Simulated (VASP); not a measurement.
Input of a VASP 6.6.1 run:

Contents of INCAR:

```
SYSTEM = C
PREC = Accurate ; ENCUT = 600
EDIFF = 1E-6 ; ISMEAR = 0
SIGMA = 0.15 ; LREAL = .False.
LASPH = .True. ; NELM = 120
ALGO = Normal ; ISIF = 2
LWAVE = .False. ; LCHARG = .False.
GGA = PS ; IVDW = 12
NBANDS = 16 ; GGA_COMPAT = .False.
```

Contents of KPOINTS:

```
Automatic mesh
0
Gamma
  18 12 10
  0 0 0
```

The input POSCAR:

```
C
1.0
   -2.4576582504      0.0000000000      0.0000000000
    0.0000000000      0.0000000000     -3.5294825081
    0.0000000000     -4.2567889574      0.0000000000
C
4
Direct
    0.5000000000      0.0000000000      0.1878093639
    0.0000000000      0.0000000000      0.6737142324
    0.0000000000      0.0000000000      0.3121906361
    0.5000000000      0.0000000000      0.8262857676
```

Potentials or basis: VASP PAW PBE potentials, release 64 (C).

Command:

```bash
$ cat potpaw_PBE.64/C/POTCAR > POTCAR
$ mpirun -np 1 vasp_std > vasp.out
```

**Question.** Predict the band gap on the k mesh.

**Answer.** Zero (bands 8 and 9 overlap by 0.58 eV).

**Question.** What does it give for the pressure?

**Answer.** 6.3 GPa.

Forces on the atoms (eV/Å):
```
C    0.000  7.937  0.000
C    0.000  3.211  0.000
C    0.000 -7.937  0.000
C    0.000 -3.211  0.000
```

Caveat: the cell differs from its parent crystal (atoms displaced along several vibrational modes); the stress differs along the axes, from -4 to 23 GPa; the PAW data sets were made with another functional, which shifts forces and pressure a little.

Cost: a run of the PBEsol+D3(BJ) single point behind this (4 atoms in its input) needed 1.9 min (wall time) on one MPI rank of Intel Xeon Platinum 8488C (Sapphire Rapids). The host was shared with other jobs, which can slow a run.
